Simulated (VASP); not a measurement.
# InGaSe (P3m1) in VASP: further runs, part 2 of 2

VASP 6.6.1. Earlier steps stand in the parts before.

## (5) Single point, PBE

This run uses another cell than the first one, of 25.49 Å³/atom.

INCAR

```
  ALGO = Normal
  EDIFF = 1E-6
  ENCUT = 500
  GGA = PE
  GGA_COMPAT = F
  ISIF = 2
  ISMEAR = 0
  LASPH = T
  LCHARG = T
  LELF = T
  LREAL = F
  LVHAR = T
  LWAVE = F
  NBANDS = 23
  NELM = 120
  PREC = Accurate
  SIGMA = 0.1
```

KPOINTS

```
k-points
0
Gamma
  6 6 4
```

POSCAR

```
InGaSe
1.0
    3.8971825950      0.0000000000      0.0000000000
   -1.9485912975      3.3750591305      0.0000000000
    0.0000000000      0.0000000000      5.8130584197
In Ga Se
1 1 1
Direct
    0.3333333333      0.6666666667      0.3427770446
    0.0000000000      0.0000000000      0.9564587940
    0.6666666667      0.3333333333      0.7007641614
```

Command:

```bash
$ cat potpaw_PBE.64/In_d/POTCAR potpaw_PBE.64/Ga_d/POTCAR potpaw_PBE.64/Se/POTCAR > POTCAR
$ mpirun -np 1 vasp_std > vasp.out
```

It took 35 s on 1 thread of Intel Xeon 8481C, shared host; peak memory 0.2 GiB.

The run converged. Its results:

```
Free energy            : -9.7372 eV
Pressure               : 0.0 GPa
Largest force          : 0.159 eV/Å
Band gap on the k mesh : zero (bands 16 and 17 overlap by 2.08 eV)
```

Forces in eV/Å, atoms in the order of the input:
```
In   0.000  0.000 -0.159
Ga   0.000  0.000  0.110
Se   0.000  0.000  0.049
```

Stress tensor (GPa, compression positive):
```
 0.99  0.00  0.00
 0.00  0.99  0.00
 0.00  0.00 -2.00
```

Levels at points of the mesh, in eV from the Fermi level:
```
           k point  band 13  band 14  band 15  band 16  band 17  band 18  band 19  band 20
(0.00, 0.00, 0.00)    -6.02    -1.48    -1.48     1.17     2.37     3.48     3.48     6.87
(0.50, 0.00, 0.00)    -3.64    -3.47    -2.63    -2.32    -0.91     3.04     3.83     4.14
(0.00, 0.00, 0.50)    -2.44    -1.86    -1.48    -1.48     3.52     4.17     4.17     5.05
(0.50, 0.00, 0.50)    -4.87    -4.59    -2.45    -0.24     0.44     2.12     2.87     4.12
```

Caveat: spin-orbit coupling is left out, which moves the levels of the heavy elements.

## (6) Relaxation of cell and atoms, PBE

This run uses another cell than the first one, of 29.20 Å³/atom.

INCAR

```
SYSTEM = InGaSe
PREC = Accurate ; ENCUT = 500
EDIFF = 1E-7 ; ISMEAR = 0
SIGMA = 0.15 ; LREAL = .False.
LASPH = .True. ; NELM = 120
ALGO = Normal ; ISIF = 3
LWAVE = .False. ; LCHARG = .False.
GGA = PE ; IBRION = 2
NSW = 36 ; EDIFFG = -0.08
GGA_COMPAT = .False. ; NELMIN = 4
```

KPOINTS

```
Automatic mesh
0
Gamma
  4 4 2
  0 0 0
```

POSCAR

```
InGaSe
1.0
    3.6827970700      0.0000000000      0.0000000000
   -1.8413985400      3.1893958200      0.0000000000
    0.0000000000      0.0000000000      7.4587448700
In Ga Se
1 1 1
Direct
    0.3333333300      0.6666666700      0.0451604300
    0.0000000000      0.0000000000      0.2173304600
    0.0000000000      0.0000000000      0.8402759000
```

Potentials or basis: VASP PAW PBE potentials, release 64 (In_d, Ga_d, Se).

Command:

```bash
$ cat potpaw_PBE.64/In_d/POTCAR potpaw_PBE.64/Ga_d/POTCAR potpaw_PBE.64/Se/POTCAR > POTCAR
$ mpirun -np 1 vasp_std > vasp.out
```

Run time: 2.3 min. Hardware: 1 thread of Intel Xeon 8481C, shared host; peak memory 0.21 GiB.

Results (log left out):

| Quantity | Value |
| --- | --- |
| Free energy | -9.0849 eV |
| Relaxed volume | 40.01 Å³/atom |
| Relaxed cell | a = 4.245 Å, b = 4.245 Å, c = 7.690 Å, α = 90.00°, β = 90.00°, γ = 120.00° |
| Space group after relaxing (to 0.1 Å) | P3m1 (No. 156) |
| Energy gained by relaxing | 538.6 meV/atom |
| Ionic steps | 10 |
| Pressure after relaxing | 0.0 GPa |
| Largest force after relaxing | 0.052 eV/Å |
| Band gap on the k mesh | 0.70 eV (least direct gap 1.42 eV) |

Forces in eV/Å, atoms in the order of the input:
```
In   0.000  0.000  0.007
Ga   0.000  0.000  0.045
Se   0.000  0.000 -0.052
```

The path:
| step | energy change (eV) | largest force (eV/Å) | pressure (GPa) | volume (Å³) |
| --- | --- | --- | --- | --- |
| 1 | 0.0000 | 3.0552 | 15.86 | 87.61 |
| 2 | -1.2828 | 1.6173 | -2.61 | 129.45 |
| 3 | -1.3889 | 1.4488 | -0.46 | 116.63 |
| 4 | -1.5412 | 0.7638 | 0.07 | 116.72 |
| 5 | -1.5940 | 0.3094 | 0.73 | 116.71 |
| 6 | -1.5959 | 0.3214 | 0.89 | 116.69 |
| 7 | -1.6120 | 0.1004 | -0.09 | 121.00 |
| 8 | -1.6120 | 0.0979 | -0.10 | 121.05 |
| 9 | -1.6135 | 0.0816 | -0.07 | 120.76 |
| 10 | -1.6157 | 0.0521 | -0.02 | 120.04 |

Final structure:
```xyz
3
Lattice="4.2454 0.0000 0.0000 -2.1227 3.6767 0.0000 0.0000 0.0000 7.6902" Properties=species:S:1:pos:R:3 pbc="T T T"
In    0.0000    2.4511    0.1050
Ga    0.0000    0.0000    1.8686
Se    0.0000    0.0000    6.5069
```

Levels at points of the mesh, in eV from the valence-band top:
```tsv
k point	band 13	band 14	band 15	band 16	band 17	band 18	band 19	band 20
(0.00, 0.00, 0.00)	-3.05	-1.37	-1.37	0.00	2.08	3.26	3.26	4.73
(0.50, 0.00, 0.00)	-5.08	-2.24	-2.01	-1.56	1.26	2.22	3.24	3.66
(0.00, 0.00, 0.50)	-2.70	-1.36	-1.36	-0.28	1.67	3.22	3.22	4.52
(0.50, 0.00, 0.50)	-5.13	-2.23	-1.68	-1.65	1.20	2.16	2.70	4.16
```

Caveat: the k points lie up to 0.43 Å⁻¹ apart in the final cell; the volume moved by over 15 % at a fixed basis, so the end points are rough; spin-orbit coupling is left out, which moves the levels of the heavy elements; the relaxation stopped at a loose force limit of 0.08 eV/Å, so its end isn't a converged minimum.

## (7) Overview

| task | cell | k mesh | smearing | gap on the mesh (eV) | pressure (GPa) | relaxed volume (Å³/atom) | largest force (eV/Å) |
| --- | --- | --- | --- | --- | --- | --- | --- |
| single point | a = 4.124, b = 4.124, c = 5.126 Å, angles 90.0, 90.0, 120.0°, 3 atoms, atomic positions A | 6 × 6 × 4 | gaussian 0.1 eV | none | 0.9 | - | 0.04 |
| single point | a = 3.897, b = 3.897, c = 5.813 Å, angles 90.0, 90.0, 120.0°, 3 atoms, atomic positions B | 5 × 5 × 2 | gaussian 0.15 eV | none | 0.0 | - | 0.05 |
| relaxation of cell and atoms | relaxed from a = 3.494, b = 3.494, c = 6.513 Å, angles 90.0, 90.0, 120.0°, 3 atoms, atomic positions C | 5 × 5 × 2 | gaussian 0.15 eV | none | 0.0 | 25.56 | 0.03 |
| single point | a = 3.897, b = 3.897, c = 5.813 Å, angles 90.0, 90.0, 120.0°, 3 atoms, atomic positions B | 6 × 6 × 4 | gaussian 0.1 eV | none | 0.0 | - | 0.16 |
| relaxation of cell and atoms | relaxed from a = 3.683, b = 3.683, c = 7.459 Å, angles 90.0, 90.0, 120.0°, 3 atoms, atomic positions D | 4 × 4 × 2 | gaussian 0.15 eV | 0.70 | 0.0 | 40.01 | 0.05 |

Alike in all rows: level PBE; potentials or basis VASP PAW PBE potentials, release 64 (In_d, Ga_d, Se); no spin polarisation; cutoff (eV) 500.

Caveats: some runs use coarse meshes; spin-orbit coupling is left out, which moves the levels of the heavy elements; the volume moved by over 15 % at a fixed basis, so the end points are rough (at least some runs); the relaxation stopped at a loose force limit of 0.08 eV/Å, so its end isn't a converged minimum (at least some runs).

Total energies depend on the potentials used, so only differences within one code and one set of settings carry meaning.
